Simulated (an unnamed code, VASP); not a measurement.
**MgSn2N2 in VASP and in the unnamed code**

File INCAR:

```
SYSTEM = MgSn2N2
ALGO     = Normal         ! electronic algorithm
EDIFF    = 1E-7           ! SCF threshold, eV
ENCUT    = 520            ! plane-wave cutoff, eV
GGA      = PE             ! functional
ISIF     = 2              ! what is computed and relaxed
ISMEAR   = 0              ! smearing method
LASPH    = .TRUE.         ! aspherical terms in the spheres
LCHARG   = .FALSE.        ! write CHGCAR
LREAL    = .FALSE.        ! projectors in reciprocal space
LWAVE    = .FALSE.        ! write WAVECAR
NBANDS   = 28             ! bands
NELM     = 80             ! most SCF steps
PREC     = Accurate       ! precision mode
SIGMA    = 0.1            ! smearing width, eV
```

KPOINTS

```
k-points
0
G
  6 6 6
  0 0 0
```

POSCAR

```
MgSn2N2
1.0
    2.6377034100      1.5228787700      4.6790099500
   -2.6377034100      1.5228787700      4.6790099500
    0.0000000000     -3.0457575400      4.6790099500
Mg Sn N
1 2 2
Direct
    0.0000000000      0.0000000000      0.0000000000
    0.3224968900      0.3224968900      0.3224968900
    0.6775031100      0.6775031100      0.6775031100
    0.1593553100      0.1593553100      0.1593553100
    0.8406446900      0.8406446900      0.8406446900
```

Input for the unnamed code:

```yaml
crystal:
  lattice:
    - [2.63770341, 1.52287877, 4.67900995]
    - [-2.63770341, 1.52287877, 4.67900995]
    - [0.0, -3.04575754, 4.67900995]
  atoms:
    - { symbol: Mg, position: [0.0, 0.0, 0.0] }
    - { symbol: Sn, position: [0.32249689, 0.32249689, 0.32249689] }
    - { symbol: Sn, position: [0.67750311, 0.67750311, 0.67750311] }
    - { symbol: "N", position: [0.15935531, 0.15935531, 0.15935531] }
    - { symbol: "N", position: [0.84064469, 0.84064469, 0.84064469] }
basis:
  ecutwfc: 420
kpoints:
  mp_grid: { grid: [6, 6, 6] }
hamiltonian:
  xc: pbe
scf:
  occupations: { method: gaussian, width: 0.1 }
  lower_state_search: "off"
output:
  forces: true
  stress: true
  eigenvalues: true
```

Alike in both runs: task single point; functional PBE; k mesh 6 × 6 × 6; occupations gaussian, width 0.1 eV; no spin polarisation.

|  | VASP | unnamed code |
| --- | --- | --- |
| version | VASP 6.6.1 | unnamed code |
| potentials or method | VASP PAW PBE potentials, release 64 (Mg, Sn_d, N) | scalar-relativistic, plane waves, PAW |
| plane-wave cutoff (eV) | 520 | 420 |
| valence electrons in the cell | 40 | 48 |

|  | VASP | unnamed code | unnamed code less VASP |
| --- | --- | --- | --- |
| gap on the k mesh at the Fermi level (eV) | none | none | - |
| pressure (GPa) | -6.5 | -6.4 | +0.09 |
| traceless stress, the component that is largest in VASP (GPa) | -15.17 | -15.24 | -0.068 |
| rms of the force components (eV/Å) | 0.745 | 0.753 | +0.0082 |

Atom by atom the forces differ by 0.013 eV/Å (rms over components). A gap of «none» marks a metal or a gap that the smearing closes. The functional is the same, so the differences come from potentials, cutoffs and numerics. VASP's potentials hold 40 valence electrons a cell and the unnamed code's 48, so a difference there can come from the potentials and not from the codes.

Run times:

|  | VASP | unnamed code |
| --- | --- | --- |
| wall time | not given | 2.8 s |
| run on | 1 core | 1 thread |
| processor | Intel Xeon 6975P-C (Granite Rapids) | Intel Xeon 6975P-C (Granite Rapids) |
| launch command | `mpirun -np 1 vasp_std > vasp.out` | `dft run input.yaml --threads 1 --pin off --max-ram 2560MiB --backend cpu --events-out ev --progress --plain --runs-dir out` |

Each time is that of a single run on a host shared with other jobs, which can slow it. A time includes anything else that the run computed. The unnamed code was a development build.
